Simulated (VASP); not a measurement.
# Ga (P-1) in VASP: single point with PBE

Aim: the single point of Ga with PBE.

All numbers are computed with VASP 6.6.1; they aren't measurements. Logs are shortened: lines on timing, memory, paths and dates and some standing lists are left out, and cuts for length are marked.

## 1. The cell of the first run

The typed cell holds 4 atoms: a = 2.764 Å, b = 2.905 Å, c = 10.501 Å, α = 95.08°, β = 93.16°, γ = 114.67°.

## 2. Single point, PBE

Input file INCAR:

```
PREC = Accurate ; ENCUT = 520
EDIFF = 1E-6 ; ISMEAR = 0
SIGMA = 0.1 ; LREAL = False
LASPH = True ; NELM = 60
ALGO = Fast ; ISIF = 2
LWAVE = False ; LCHARG = True
GGA = PE ; LELF = True
LVHAR = True ; NBANDS = 34
```

Input file KPOINTS:

```
regular mesh
0
Gamma
  8 6 2
```

Input file POSCAR:

```
Ga
1.0
    2.7634601245      0.0694227131     -0.0304490256
   -1.2787532667      2.6087232026     -0.0049019318
   -0.4325919190     -1.2285404354     10.4196044695
Ga
4
Direct
    0.1087500180      0.7219876129      0.1272016714
    0.5991693864      0.7137356232      0.6274473852
    0.4008306136      0.2862643768      0.3725526148
    0.8912499820      0.2780123871      0.8727983286
```

Potentials or basis: VASP PAW PBE potentials, release 64 (Ga_d).

Started as:

```bash
$ cat potpaw_PBE.64/Ga_d/POTCAR > POTCAR
$ mpirun -np 1 vasp_std > vasp.out
```

OUTCAR:

```text
PREC = Accurate
   ENCUT = 520
   EDIFF = 1E-6
   ISMEAR = 0
   LREAL = False
   LASPH = True
   NELM = 60
   ISIF = 2
   GGA = PE

 ion  position               nearest neighbor table
   1  0.109  0.722  0.127-   4 2.78   3 2.81
   2  0.599  0.714  0.627-   3 2.77   4 2.81
   3  0.401  0.286  0.373-   2 2.77   1 2.81
   4  0.891  0.278  0.873-   1 2.78   2 2.81

  LATTYP: Found a triclinic cell.
 ALAT       =     2.7644996864
 B/A-ratio  =     1.0509255083
 C/A-ratio  =     3.9807145888
 COS(alpha) =     0.0203213923
 COS(beta)  =     0.3037383784
 COS(gamma) =     0.4174145835

  Lattice vectors:

 A1 = (   2.7634601245,   0.0694227131,  -0.0304490256)
 A2 = (   1.2787532667,  -2.6087232026,   0.0049019318)
 A3 = (   3.1960520435,   1.2979631485, -10.4500534951)

Analysis of symmetry for initial positions (statically):
=====================================================================
 Subroutine PRICEL returns:
 Original cell was already a primitive cell.

 Routine SETGRP: Setting up the symmetry group for a
 triclinic supercell.

 Subroutine GETGRP returns: Found  2 space group operations
 (whereof  2 operations were pure point group operations)
 out of a pool of  2 trial point group operations.

The static configuration has the point symmetry S_2 .

Analysis of symmetry for dynamics (positions and initial velocities):
=====================================================================
 Subroutine PRICEL returns:
 Original cell was already a primitive cell.

 Routine SETGRP: Setting up the symmetry group for a
 triclinic supercell.

 Subroutine GETGRP returns: Found  2 space group operations
 (whereof  2 operations were pure point group operations)
 out of a pool of  2 trial point group operations.

The dynamic configuration has the point symmetry S_2 .

 Subroutine INISYM returns: Found  2 space group operations
 (whereof  2 operations are pure point group operations),
 and found     1 'primitive' translations

----------------------------------------------------------------------------------------

                                     Primitive cell

  volume of cell :      75.9423

  direct lattice vectors                    reciprocal lattice vectors
     2.763460124  0.069422713 -0.030449026     0.357848547  0.175478275  0.035546891
    -1.278753267  2.608723203 -0.004901932    -0.009032507  0.378984959  0.044309835
    -0.432591919 -1.228540435 10.419604469     0.001041485  0.000691092  0.096097657

  length of vectors
     2.764499686  2.905283238 10.500695437     0.400139712  0.381673351  0.096105785

  position of ions in fractional coordinates (direct lattice)
     0.108750018  0.721987613  0.127201671
     0.599169386  0.713735623  0.627447385
     0.400830614  0.286264377  0.372552615
     0.891249982  0.278012387  0.872798329

  ion indices of the primitive-cell ions
   primitive index   ion index
                 1           1
                 2           2
                 3           3
                 4           4

----------------------------------------------------------------------------------------

 KPOINTS: regular mesh

Automatic generation of k-mesh.
 Grid dimensions read from file:
 generate k-points for:    8    6    2

 Generating k-lattice:

  Cartesian coordinates                     Fractional coordinates (reciprocal lattice)
     0.044731068  0.021934784  0.004443361     0.125000000  0.000000000  0.000000000
    -0.001505418  0.063164160  0.007384973     0.000000000  0.166666667  0.000000000
     0.000520743  0.000345546  0.048048828     0.000000000 -0.000000000  0.500000000

  Length of vectors
     0.050017464  0.063612225  0.048052892

  Shift w.r.t. Gamma in fractional coordinates (k-lattice)
     0.000000000  0.000000000  0.000000000

 Subroutine IBZKPT returns following result:
 ===========================================

 Found     52 irreducible k-points:

 Following reciprocal coordinates:
            Coordinates               Weight
  0.000000  0.000000  0.000000      1.000000
  0.125000  0.000000 -0.000000      2.000000
  0.250000  0.000000 -0.000000      2.000000
  0.375000 -0.000000  0.000000      2.000000
  0.500000  0.000000 -0.000000      1.000000
 -0.000000  0.166667  0.000000      2.000000
[... 16 lines left out ...]
  0.125000  0.500000  0.000000      2.000000
  0.250000  0.500000  0.000000      2.000000
 [... further k-points ...]
   k-points           NKPTS =     52   k-points in BZ     NKDIM =     52   number of bands    NBANDS=     34
   number of dos      NEDOS =    301   number of ions     NIONS =      4
   total plane-waves  NPLWV =  46080
   dimension x,y,z NGX =    24 NGY =   24 NGZ =   80
   dimension x,y,z NGXF=    48 NGYF=   48 NGZF=  160
   ions per type =               4
   NGX,Y,Z   is equivalent  to a cutoff of  14.43, 13.73, 12.67 a.u.
   NGXF,Y,Z  is equivalent  to a cutoff of  28.87, 27.47, 25.33 a.u.
 SYSTEM =  unknown system
   PREC   = accura    normal or accurate (medium, high low for compatibility)
   ISTART =      0    job   : 0-new  1-cont  2-samecut
   ICHARG =      2    charge: 1-file 2-atom 10-const
   ISPIN  =      1    spin polarized calculation?
   LNONCOLLINEAR =      F non collinear calculations
   LSORBIT =      F    spin-orbit coupling
   LASPH  =      T    aspherical Exc in radial PAW
   ENCUT  =  520.0 eV  38.22 Ry    6.18 a.u.   5.14  5.40 19.52*2*pi/ulx,y,z
   NELM   =     60;   NELMIN=  2; NELMDL= -5     # of ELM steps
   EDIFF  = 0.1E-05   stopping-criterion for ELM
   LREAL  =      F    real-space projection
   EDIFFG = 0.1E-04   stopping-criterion for IOM
   NSW    =      0    number of steps for IOM
   IBRION =     -1    ionic relax: 0-MD 1-quasi-New 2-CG
   NFREE  =      0    steps in history (QN), initial steepest desc. (CG)
   ISIF   =      2    stress and relaxation
   ISYM   =      2    0-nonsym 1-usesym 2-fastsym
   POTIM  = 0.5000    time-step for ionic-motion
   TEBEG  =    0.0;   TEEND  =   0.0 temperature during run
   PSTRESS=    0.0 pullay stress
   NELECT =      52.0000    total number of electrons
   NUPDOWN=      -1.0000    fix difference up-down
   EMIN   =  10.00;   EMAX   =-10.00  energy-range for DOS
   EFERMI =   0.00;   METHOD = LEGACY
   ISMEAR =     0;   SIGMA  =   0.10  broadening in eV -4-tet -1-fermi 0-gaus
   EFERMI_NEDOS =   21; number of points for ismear=-14 and -15
   IALGO  =     68    algorithm
   IMIX   =      4    mixing-type and parameters
     AMIX     =   0.40;   BMIX     =  1.00
     AMIX_MAG =   1.60;   BMIX_MAG =  1.00
  volume/ion in A,a.u.               =      18.99       128.12
  Fermi-wavevector in a.u.,A,eV,Ry     =   1.442939  2.726760 28.328330  2.082074
  Thomas-Fermi vector in A             =   2.561403
   LORBIT       =      0    0 simple, 1 ext, 2 COOP (PROOUT), +10 PAW based schemes
   GGA     = PE    functional components
   LHFCALC =     F    Hartree Fock is set to
   AEXX    =    0.0000 exact exchange contribution
   IVDW    =     0    specifies the selected vdW correction
   LEPSILON=     F    determine dielectric tensor
   LRPA    =     F    only Hartree local field effects (RPA)
 non-spin polarized calculation
 RMM-DIIS sequential band-by-band and
 Gauss-broadening in eV      SIGMA  =   0.10
  energy-cutoff  :      520.00
  volume of cell :       75.94
 maximum number of plane-waves:      2072
 NGX is ok and might be reduce to    24

 number of electron      52.0000025 magnetization

 Free energy of the ion-electron system (eV)
  ---------------------------------------------------
  ext. energy  EPLUGINS =         0.00000000
  ---------------------------------------------------
  free energy    TOTEN  =       -11.67159448 eV

  energy without entropy =      -11.66758565  energy(sigma->0) =      -11.66959007

 E-fermi :   5.2979     XC(G=0): -10.9675

 val. band max:        5.2581095407   @ k =   0.1250   0.3333   0.5000
 cond. band min:       5.3057857470   @ k =   0.5000   0.3333   0.0000
 fundamental gap:      0.0476762062
 Fermi energy:         5.2978751922

 k-point     1 :       0.0000    0.0000    0.0000
  band No.  band energies     occupation
      1      -9.6407      2.00000
      2      -9.5829      2.00000
      3      -9.5574      2.00000
      4      -9.5431      2.00000
      5      -9.5349      2.00000
      6      -9.5340      2.00000
[... 26 lines left out ...]
     33      17.9375      0.00000
     34      18.0517      0.00000

 k-point     2 :       0.1250    0.0000   -0.0000
  band No.  band energies     occupation
      1      -9.6095      2.00000
      2      -9.5541      2.00000
      3      -9.5384      2.00000
      4      -9.5231      2.00000
      5      -9.5069      2.00000
      6      -9.5047      2.00000
[... 26 lines left out ...]
     33      15.7490      0.00000
     34      16.2249      0.00000

 k-point     3 :       0.2500    0.0000   -0.0000
  band No.  band energies     occupation
      1      -9.5660      2.00000
      2      -9.5549      2.00000
      3      -9.5470      2.00000
      4      -9.5217      2.00000
      5      -9.5066      2.00000
      6      -9.4757      2.00000
[... 26 lines left out ...]
     33      13.5610      0.00000
     34      14.7376      0.00000
[... 704 lines left out ...]
 k-point    23 :       0.1250    0.5000    0.0000
  band No.  band energies     occupation
      1      -9.6509      2.00000
      2      -9.5799      2.00000
      3      -9.5716      2.00000
      4      -9.5580      2.00000
      5      -9.5502      2.00000
      6      -9.5267      2.00000
[... 26 lines left out ...]
     33      11.4228      0.00000
     34      12.1344      0.00000

 k-point    24 :       0.2500    0.5000    0.0000
  band No.  band energies     occupation
      1      -9.5875      2.00000
      2      -9.5297      2.00000
      3      -9.5049      2.00000
      4      -9.4817      2.00000
      5      -9.4787      2.00000
      6      -9.4688      2.00000
[... 26 lines left out ...]
     33      10.0943      0.00000
     34      11.1685      0.00000

 [... further k-points ...]

------------------------ aborting loop because EDIFF is reached ----------------------------------------

  FORCE on cell =-STRESS in cart. coord.  units (eV):
  Direction    XX          YY          ZZ          XY          YZ          ZX
  --------------------------------------------------------------------------------------
  -------------------------------------------------------------------------------------
  Total        0.0463919     -0.0427180     -0.0238260      0.0441835      0.0330561     -0.0125367
  in kB        0.9787439     -0.9012335     -0.5026646      0.9321519      0.6973934     -0.2644915
  external PRESSURE =      -0.1417180 kB  Pullay stress =       0.0000000 kB

 VOLUME and BASIS-vectors are now :
 -----------------------------------------------------------------------------
  energy-cutoff  :      520.00
  volume of cell :       75.94
      direct lattice vectors                 reciprocal lattice vectors
     2.763460124  0.069422713 -0.030449026     0.357848547  0.175478275  0.035546891
    -1.278753267  2.608723203 -0.004901932    -0.009032507  0.378984959  0.044309835
    -0.432591919 -1.228540435 10.419604469     0.001041485  0.000691092  0.096097657

 POSITION                                       TOTAL-FORCE (eV/Angst)
 -----------------------------------------------------------------------------------
     -0.67774      1.73474      1.31854         0.000881     -0.002533      0.002171
      0.47166      1.13269      6.51601         0.001000     -0.001080      0.002636
      0.58045      0.31692      3.86824        -0.001000      0.001080     -0.002636
      1.72986     -0.28514      9.06571        -0.000881      0.002533     -0.002171
 -----------------------------------------------------------------------------------
    total drift:                                0.000000      0.000000     -0.000000

  FREE ENERGIE OF THE ION-ELECTRON SYSTEM (eV)
  ---------------------------------------------------
  free  energy   TOTEN  =       -11.6715944823 eV

  energy  without entropy=      -11.6675856505  energy(sigma->0) =      -11.66959007
```

Wall time 84 s (1 thread of Intel Xeon Platinum 8488C (Sapphire Rapids), shared host); peak memory 0.25 GiB.

Results:

- Free energy: -11.6716 eV
- Pressure: 0.0 GPa
- Largest force: 0.003 eV/Å
- Band gap on the k mesh: zero (bands 26 and 27 overlap by 4.72 eV)

Forces on the atoms (eV/Å):
```
Ga   0.001 -0.003  0.002
Ga   0.001 -0.001  0.003
Ga  -0.001  0.001 -0.003
Ga  -0.001  0.003 -0.002
```

Levels at points of the mesh, in eV from the Fermi level:
```tsv
k point	band 24	band 25	band 26	band 27	band 28	band 29
(0.00, 0.00, 0.00)	-5.86	-4.13	2.10	2.30	9.81	10.04
(0.50, 0.00, 0.00)	-3.45	-2.79	-2.79	-0.44	-0.43	2.53
(0.00, 0.50, 0.00)	-3.95	-3.06	-3.00	-1.10	-1.01	2.07
(0.50, 0.50, 0.00)	-2.73	-2.53	-2.52	0.55	0.55	2.70
(0.00, 0.00, 0.50)	-7.66	-1.63	-1.63	6.58	6.59	9.91
(0.50, 0.00, 0.50)	-3.92	-2.25	-2.05	-1.12	-0.55	1.65
(0.00, 0.50, 0.50)	-4.49	-2.87	-2.87	-1.12	-1.12	2.25
(0.50, 0.50, 0.50)	-3.44	-1.31	-1.16	-0.99	-0.35	3.15
```

Caveat: the k points lie up to 0.39 Å⁻¹ apart, too coarse for converged energies and pressures of a metal.

The gap in the log of VASP goes by the Fermi energy; the results here count the filled bands.